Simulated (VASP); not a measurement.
Si2Bi2S, 5 atoms in the cell. The structure is trigonal, space group P-3m1 (No. 164). The conventional cell has a = 4.485 Å, b = 4.485 Å, c = 7.420 Å, α = 90.00°, β = 90.00°, γ = 120.00°. Si (site symmetry 3m) has 4 Bi at 2.68 to 2.69 Å and 3 Si at 3.28 Å within 3.5 Å. Within 3.5 Å of Bi (site symmetry 3m) lie 4 Si at 2.68 to 2.69 Å and 3 S at 3.29 Å. S (site symmetry -3m) has 6 Bi at 3.29 Å and 6 Si at 3.74 Å within 4.3 Å. The cell was generated, and may not be a known phase.

| Item | Value |
| --- | --- |
| Program | VASP 6.6.1 |
| Task | relaxation of cell and atoms |
| Functional | PBE |
| Potentials or basis | VASP PAW PBE potentials, release 64 (Si, Bi_d, S) |
| Cutoff | 600 eV |
| k mesh | 6 × 6 × 4 |
| Occupations | gaussian, width 0.1 eV |
| Spin | no spin polarisation |
| Dipole correction | no |
| Further INCAR settings | ALGO = Normal; EDIFF = 1e-06; IBRION = 2; EDIFFG = -0.04; NSW = 90; ISIF = 3 |

Potentials or basis: VASP PAW PBE potentials, release 64 (Si, Bi_d, S).

Command:

```bash
$ cat potpaw_PBE.64/Si/POTCAR potpaw_PBE.64/Bi_d/POTCAR potpaw_PBE.64/S/POTCAR > POTCAR
$ mpirun -np 1 vasp_std > vasp.out
```

Hardware: 1 thread of Intel Xeon 8259CL, on a shared host.

Q: Estimate the wall time of this run.

A: Wall time 52 min on 1 thread of Intel Xeon 8259CL (shared host), peak memory 0.34 GiB. Counts: scf iterations 238, k points 24, ion steps 27.
